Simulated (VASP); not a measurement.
# Ga (Pm-3m) in VASP: single point with r2SCAN

Aim: the single point of Ga with r2SCAN.

Everything below comes from runs of VASP 6.6.1. Logs are shortened: lines on timing, memory, paths and dates and some standing lists are left out, and cuts for length are marked.

## Step 1: The cell of the first run

The structure is cubic, space group Pm-3m (No. 221). Conventional cell: a = 4.003 Å, b = 4.003 Å, c = 4.003 Å, α = 90.00°, β = 90.00°, γ = 90.00°. Within 3.7 Å of Ga (site symmetry 4/mmm) lie 8 Ga at 2.83 Å.

This isn't the form of Ga at room conditions, which is orthorhombic.

## Step 2: Single point, r2SCAN (atoms taken out)

File POSCAR:

```
Ga
1.0
    4.0025807930      0.0000000000      0.0000000000
    0.0000000000      4.0025807930      0.0000000000
    0.0000000000      0.0000000000      4.0025807930
Ga
3
Direct
    0.5000000000      0.0000000000      0.5000000000
    0.0000000000      0.5000000000      0.5000000000
    0.5000000000      0.5000000000      0.0000000000
```

File INCAR.step1:

```
PREC = Accurate
ENCUT = 550
ISMEAR = 0
SIGMA = 0.1
LREAL = F
LASPH = T
NELM = 120
NBANDS = 26
GGA = PE
ALGO = Normal
EDIFF = 1E-5
LWAVE = T
LCHARG = F
GGA_COMPAT = F
```

File INCAR.step2:

```
PREC = Accurate
ENCUT = 550
EDIFF = 1E-6
ISMEAR = 0
SIGMA = 0.1
LREAL = F
LASPH = T
NELM = 120
ALGO = Normal
ISIF = 2
LWAVE = F
LCHARG = T
METAGGA = R2SCAN
LMIXTAU = T
LELF = T
LVHAR = T
NBANDS = 26
ISTART = 1
GGA_COMPAT = F
```

File KPOINTS:

```
Automatic mesh
0
Gamma
  4 4 4
```

Potentials or basis: VASP PAW PBE potentials, release 64 (Ga_d).

Command:

```
$ cat potpaw_PBE.64/Ga_d/POTCAR > POTCAR
$ cp INCAR.step1 INCAR
$ mpirun -np 1 vasp_std > vasp.out
$ cp INCAR.step2 INCAR
$ mpirun -np 1 vasp_std > vasp.out
```

OUTCAR:

```text
PREC = Accurate
   ENCUT = 550
   EDIFF = 1E-6
   ISMEAR = 0
   LREAL = F
   LASPH = T
   NELM = 120
   ISIF = 2
   METAGGA = R2SCAN
   ISTART = 1

 ion  position               nearest neighbor table
   1  0.500  0.000  0.500-   2 2.83   3 2.83   3 2.83   2 2.83   3 2.83   3 2.83   2 2.83   2 2.83

   2  0.000  0.500  0.500-   1 2.83   3 2.83   3 2.83   1 2.83   1 2.83   3 2.83   3 2.83   1 2.83

   3  0.500  0.500  0.000-   1 2.83   2 2.83   1 2.83   2 2.83   1 2.83   1 2.83   2 2.83   2 2.83

  LATTYP: Found a simple cubic cell.
 ALAT       =     4.0025807930

  Lattice vectors:

 A1 = (   4.0025807930,   0.0000000000,   0.0000000000)
 A2 = (   0.0000000000,   4.0025807930,   0.0000000000)
 A3 = (   0.0000000000,   0.0000000000,   4.0025807930)

Analysis of symmetry for initial positions (statically):
=====================================================================
 Subroutine PRICEL returns:
 Original cell was already a primitive cell.

 Routine SETGRP: Setting up the symmetry group for a
 simple cubic supercell.

 Subroutine GETGRP returns: Found 48 space group operations
 (whereof 48 operations were pure point group operations)
 out of a pool of 48 trial point group operations.

The static configuration has the point symmetry O_h .

Analysis of symmetry for dynamics (positions and initial velocities):
=====================================================================
 Subroutine PRICEL returns:
 Original cell was already a primitive cell.

 Routine SETGRP: Setting up the symmetry group for a
 simple cubic supercell.

 Subroutine GETGRP returns: Found 48 space group operations
 (whereof 48 operations were pure point group operations)
 out of a pool of 48 trial point group operations.

The dynamic configuration has the point symmetry O_h .

 Subroutine INISYM returns: Found 48 space group operations
 (whereof 48 operations are pure point group operations),
 and found     1 'primitive' translations

----------------------------------------------------------------------------------------

                                     Primitive cell

  volume of cell :      64.1240

  direct lattice vectors                    reciprocal lattice vectors
     4.002580793  0.000000000  0.000000000     0.249838804  0.000000000  0.000000000
     0.000000000  4.002580793  0.000000000     0.000000000  0.249838804  0.000000000
     0.000000000  0.000000000  4.002580793     0.000000000  0.000000000  0.249838804

  length of vectors
     4.002580793  4.002580793  4.002580793     0.249838804  0.249838804  0.249838804

  position of ions in fractional coordinates (direct lattice)
     0.500000000  0.000000000  0.500000000
     0.000000000  0.500000000  0.500000000
     0.500000000  0.500000000  0.000000000

  ion indices of the primitive-cell ions
   primitive index   ion index
                 1           1
                 2           2
                 3           3

----------------------------------------------------------------------------------------

 KPOINTS: Automatic mesh

Automatic generation of k-mesh.
 Grid dimensions read from file:
 generate k-points for:    4    4    4

 Generating k-lattice:

  Cartesian coordinates                     Fractional coordinates (reciprocal lattice)
     0.062459701  0.000000000  0.000000000     0.250000000  0.000000000  0.000000000
     0.000000000  0.062459701  0.000000000     0.000000000  0.250000000  0.000000000
     0.000000000  0.000000000  0.062459701     0.000000000  0.000000000  0.250000000

  Length of vectors
     0.062459701  0.062459701  0.062459701

  Shift w.r.t. Gamma in fractional coordinates (k-lattice)
     0.000000000  0.000000000  0.000000000

 Subroutine IBZKPT returns following result:
 ===========================================

 Found     10 irreducible k-points:

 Following reciprocal coordinates:
            Coordinates               Weight
  0.000000  0.000000  0.000000      1.000000
  0.250000  0.000000  0.000000      6.000000
  0.500000  0.000000  0.000000      3.000000
  0.250000  0.250000  0.000000     12.000000
  0.500000  0.250000  0.000000     12.000000
  0.500000  0.500000  0.000000      3.000000
  0.250000  0.250000  0.250000      8.000000
  0.500000  0.250000  0.250000     12.000000
  0.500000  0.500000  0.250000      6.000000
  0.500000  0.500000  0.500000      1.000000
   k-points           NKPTS =     10   k-points in BZ     NKDIM =     10   number of bands    NBANDS=     26
   number of dos      NEDOS =    301   number of ions     NIONS =      3
   total plane-waves  NPLWV =  32768
   dimension x,y,z NGX =    32 NGY =   32 NGZ =   32
   dimension x,y,z NGXF=    64 NGYF=   64 NGZF=   64
   ions per type =               3
   NGX,Y,Z   is equivalent  to a cutoff of  13.29, 13.29, 13.29 a.u.
   NGXF,Y,Z  is equivalent  to a cutoff of  26.58, 26.58, 26.58 a.u.
 SYSTEM =  unknown system
   PREC   = accura    normal or accurate (medium, high low for compatibility)
   ISTART =      1    job   : 0-new  1-cont  2-samecut
   ICHARG =      0    charge: 1-file 2-atom 10-const
   ISPIN  =      1    spin polarized calculation?
   LNONCOLLINEAR =      F non collinear calculations
   LSORBIT =      F    spin-orbit coupling
   LASPH  =      T    aspherical Exc in radial PAW
   ENCUT  =  550.0 eV  40.42 Ry    6.36 a.u.   7.65  7.65  7.65*2*pi/ulx,y,z
   NELM   =    120;   NELMIN=  2; NELMDL=  0     # of ELM steps
   EDIFF  = 0.1E-05   stopping-criterion for ELM
   LREAL  =      F    real-space projection
   EDIFFG = 0.1E-04   stopping-criterion for IOM
   NSW    =      0    number of steps for IOM
   IBRION =     -1    ionic relax: 0-MD 1-quasi-New 2-CG
   NFREE  =      0    steps in history (QN), initial steepest desc. (CG)
   ISIF   =      2    stress and relaxation
   ISYM   =      2    0-nonsym 1-usesym 2-fastsym
   POTIM  = 0.5000    time-step for ionic-motion
   TEBEG  =    0.0;   TEEND  =   0.0 temperature during run
   PSTRESS=    0.0 pullay stress
   NELECT =      39.0000    total number of electrons
   NUPDOWN=      -1.0000    fix difference up-down
   EMIN   =  10.00;   EMAX   =-10.00  energy-range for DOS
   EFERMI =   0.00;   METHOD = LEGACY
   ISMEAR =     0;   SIGMA  =   0.10  broadening in eV -4-tet -1-fermi 0-gaus
   EFERMI_NEDOS =   21; number of points for ismear=-14 and -15
   IALGO  =     38    algorithm
   IMIX   =      4    mixing-type and parameters
     AMIX     =   0.40;   BMIX     =  1.00
     AMIX_MAG =   1.60;   BMIX_MAG =  1.00
  volume/ion in A,a.u.               =      21.37       144.24
  Fermi-wavevector in a.u.,A,eV,Ry     =   1.387042  2.621129 26.176049  1.923885
  Thomas-Fermi vector in A             =   2.511301
   LORBIT       =      0    0 simple, 1 ext, 2 COOP (PROOUT), +10 PAW based schemes
   METAGGA = R2SCAN    functional components
   LHFCALC =     F    Hartree Fock is set to
   AEXX    =    0.0000 exact exchange contribution
   IVDW    =     0    specifies the selected vdW correction
   LEPSILON=     F    determine dielectric tensor
   LRPA    =     F    only Hartree local field effects (RPA)
 non-spin polarized calculation
 Gauss-broadening in eV      SIGMA  =   0.10
  energy-cutoff  :      550.00
  volume of cell :       64.12
 maximum number of plane-waves:      1924
 NGX is ok and might be reduce to    32

 number of electron      39.0000016 magnetization

 Free energy of the ion-electron system (eV)
  ---------------------------------------------------
  ext. energy  EPLUGINS =         0.00000000
  ---------------------------------------------------
  free energy    TOTEN  =       -33.63966742 eV

  energy without entropy =      -33.61905541  energy(sigma->0) =      -33.62936141

 E-fermi :   4.0784     XC(G=0): -11.2377

 val. band max:        4.0307941424   @ k =   0.5000   0.2500   0.2500
 cond. band min:       4.1561565676   @ k =   0.5000   0.5000   0.2500
 fundamental gap:      0.1253624252
 Fermi energy:         4.0783728437

 k-point     1 :       0.0000    0.0000    0.0000
  band No.  band energies     occupation
      1     -11.4954      2.00000
      2     -11.4714      2.00000
      3     -11.4714      2.00000
      4     -11.4714      2.00000
      5     -11.3277      2.00000
      6     -11.3277      2.00000
[... 18 lines left out ...]
     25      11.1125      0.00000
     26      14.0342      0.00000

 k-point     2 :       0.2500    0.0000    0.0000
  band No.  band energies     occupation
      1     -11.4589      2.00000
      2     -11.4358      2.00000
      3     -11.4061      2.00000
      4     -11.4061      2.00000
      5     -11.3159      2.00000
      6     -11.2798      2.00000
[... 18 lines left out ...]
     25      10.5544      0.00000
     26      11.3972      0.00000

 k-point     3 :       0.5000    0.0000    0.0000
  band No.  band energies     occupation
      1     -11.4454      2.00000
      2     -11.3576      2.00000
      3     -11.2938      2.00000
      4     -11.2615      2.00000
      5     -11.2615      2.00000
      6     -11.2135      2.00000
[... 18 lines left out ...]
     25       9.0771      0.00000
     26      13.7406      0.00000

 k-point     4 :       0.2500    0.2500    0.0000
  band No.  band energies     occupation
      1     -11.4178      2.00000
      2     -11.4108      2.00000
      3     -11.3724      2.00000
      4     -11.3525      2.00000
      5     -11.2896      2.00000
      6     -11.2430      2.00000
[... 18 lines left out ...]
     25      10.6658      0.00000
     26      10.9262      0.00000
[... 90 lines left out ...]
      1     -11.3993      2.00000
      2     -11.3299      2.00000
      3     -11.3176      2.00000
      4     -11.2964      2.00000
      5     -11.2907      2.00000
      6     -11.2630      2.00000
[... 18 lines left out ...]
     25      12.4547      0.00000
     26      12.8665      0.00000

 k-point     9 :       0.5000    0.5000    0.2500
  band No.  band energies     occupation
      1     -11.3621      2.00000
      2     -11.3621      2.00000
      3     -11.3605      2.00000
      4     -11.3031      2.00000
      5     -11.2897      2.00000
      6     -11.2897      2.00000
[... 18 lines left out ...]
     25      13.7653      0.00000
     26      13.7653      0.00000

 k-point    10 :       0.5000    0.5000    0.5000
  band No.  band energies     occupation
      1     -11.3965      2.00000
      2     -11.3965      2.00000
      3     -11.3965      2.00000
      4     -11.3379      2.00000
      5     -11.3055      2.00000
      6     -11.3055      2.00000
[... 18 lines left out ...]
     25      16.5376      0.00000
     26      17.4934      0.00000

------------------------ aborting loop because EDIFF is reached ----------------------------------------

  FORCE on cell =-STRESS in cart. coord.  units (eV):
  Direction    XX          YY          ZZ          XY          YZ          ZX
  --------------------------------------------------------------------------------------
  -------------------------------------------------------------------------------------
  Total       -1.9801286     -1.9801286     -1.9801286      0.0000000      0.0000000      0.0000000
  in kB      -49.4747548    -49.4747548    -49.4747548      0.0000000      0.0000000      0.0000000
  external PRESSURE =     -49.4747548 kB  Pullay stress =       0.0000000 kB

 VOLUME and BASIS-vectors are now :
 -----------------------------------------------------------------------------
  energy-cutoff  :      550.00
  volume of cell :       64.12
      direct lattice vectors                 reciprocal lattice vectors
     4.002580793  0.000000000  0.000000000     0.249838804  0.000000000  0.000000000
     0.000000000  4.002580793  0.000000000     0.000000000  0.249838804  0.000000000
     0.000000000  0.000000000  4.002580793     0.000000000  0.000000000  0.249838804

 POSITION                                       TOTAL-FORCE (eV/Angst)
 -----------------------------------------------------------------------------------
      2.00129      0.00000      2.00129         0.000000      0.000000      0.000000
      0.00000      2.00129      2.00129         0.000000      0.000000      0.000000
      2.00129      2.00129      0.00000         0.000000      0.000000      0.000000
 -----------------------------------------------------------------------------------
    total drift:                                0.000000     -0.000000     -0.000000

  FREE ENERGIE OF THE ION-ELECTRON SYSTEM (eV)
  ---------------------------------------------------
  free  energy   TOTEN  =       -33.6396674170 eV

  energy  without entropy=      -33.6190554118  energy(sigma->0) =      -33.62936141
```

Wall time 51 s (1 thread of Intel Xeon 8481C, shared host); peak memory 0.18 GiB.

Results:

```
Free energy            : -33.6397 eV
Pressure               : -4.9 GPa
Band gap on the k mesh : zero (an odd number of electrons rules out a gap without spin polarisation)
```

Caveat: the k points lie up to 0.39 Å⁻¹ apart, too coarse for converged energies and pressures of a metal; the cell differs from its parent crystal (atoms taken out); the PAW data sets were made with another functional, which shifts forces and pressure a little.

The gap in the log of VASP goes by the Fermi energy; the results here count the filled bands.